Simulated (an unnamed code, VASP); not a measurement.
**MgO: VASP beside the unnamed code**

Contents of INCAR:

```
PREC = Accurate
ENCUT = 840
EDIFF = 1E-6
ISMEAR = -1
SIGMA = 0.03
LREAL = False
LASPH = True
NELM = 120
ALGO = Normal
ISIF = 2
LWAVE = False
LCHARG = True
GGA = PE
LELF = True
LVHAR = True
NBANDS = 15
GGA_COMPAT = False
```

The input KPOINTS:

```
Automatic mesh
0
Gamma
  9 9 9
```

The input POSCAR:

```
MgO
1.0
    0.0000000000      2.1080000000      2.1080000000
    2.1080000000      0.0000000000      2.1080000000
    2.1080000000      2.1080000000      0.0000000000
Mg O
1 1
Direct
    0.0000000000      0.0000000000      0.0000000000
    0.5000000000      0.5000000000      0.5000000000
```

Input for the unnamed code:

```yaml
crystal:
  lattice:
    - [0.0, 2.108, 2.108]
    - [2.108, 0.0, 2.108]
    - [2.108, 2.108, 0.0]
  atoms:
    - { symbol: Mg, position: [0.0, 0.0, 0.0] }
    - { symbol: O, position: [0.5, 0.5, 0.5] }
hamiltonian:
  xc: pbe
  pseudopotentials: { kind: paw }
basis:
  ecutwfc: 420
kpoints:
  mp_grid: { grid: [9, 9, 9] }
scf:
  occupations: { method: fermi_dirac, width: 0.03 }
  lower_state_search: "off"
  algorithm: density_mixing
  max_iter: 70
  mixing: { algorithm: broyden, beta: 0.3, preconditioner: ldos }
output:
  forces: true
  stress: true
```

Alike in both runs: task single point; functional PBE; k mesh 9 × 9 × 9; occupations fermi-dirac, width 0.03 eV; no spin polarisation.

```csv
,VASP,unnamed code
version,VASP 6.6.1,unnamed code
potentials or method,"VASP PAW PBE potentials, release 64 (Mg_sv, O)","PAW, plane waves, scalar-relativistic"
plane-wave cutoff (eV),840,420
valence electrons in the cell,16,16
```

The unnamed code gave:

- pressure (GPa): 4.2

What did VASP give for the same quantities?

Pressure (GPa): 4.3.

How long it took:

|  | VASP | unnamed code |
| --- | --- | --- |
| wall time | not given | 1 s |
| run on | 1 core | 2 threads |
| processor | Intel Xeon Platinum 8259CL (Skylake/Cascade Lake) | Arm Neoverse V1 |
| launch command | `mpirun -np 1 vasp_std > vasp.out` | `dft run input.yaml --threads 2 --pin off --max-ram 5120MiB --backend cpu --events-out ev --progress --plain --runs-dir out` |

Each time is that of a single run on a shared host, so it is rough. A run may also have computed things that aren't shown. The unnamed code was a development build.
